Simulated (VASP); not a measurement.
Input of a VASP 6.6.1 run:

The input INCAR:

```
ALGO = Normal
EDIFF = 1E-6
ENCUT = 600
GGA = PS
GGA_COMPAT = F
ISIF = 2
ISMEAR = 0
LASPH = T
LCHARG = F
LREAL = F
LWAVE = F
NBANDS = 14
NELM = 120
PREC = Accurate
SIGMA = 0.05
```

The input KPOINTS:

```
k-points
0
Gamma
  6 6 6
```

File POSCAR:

```
HfC
1.0
    2.9307469795      0.0000000000      0.0000000000
    0.0000000000      2.9307469795      0.0000000000
    0.0000000000      0.0000000000      2.9307469795
Hf C
1 1
Direct
    0.0000000000      0.0000000000      0.0000000000
    0.5000000000      0.5000000000      0.5000000000
```

Potentials or basis: VASP PAW PBE potentials, release 64 (Hf_pv, C).

Command:

```sh
$ cat potpaw_PBE.64/Hf_pv/POTCAR potpaw_PBE.64/C/POTCAR > POTCAR
$ mpirun -np 1 vasp_std > vasp.out
```

(1) Predict the pressure.

(2) What does it give for the band gap on the k mesh?

Results:

(1) -13.4 GPa.

(2) zero (bands 7 and 8 overlap by 1.76 eV).

Caveat: the cell stands under tension; the PAW data sets were made with another functional, which shifts forces and pressure a little; spin-orbit coupling is left out, which moves the levels of the heavy elements.

The PBEsol single point behind this (2 atoms in its input) took 7.2 s (wall time) on one MPI rank of Intel Xeon 8481C. The host was shared with other jobs, which can slow a run.
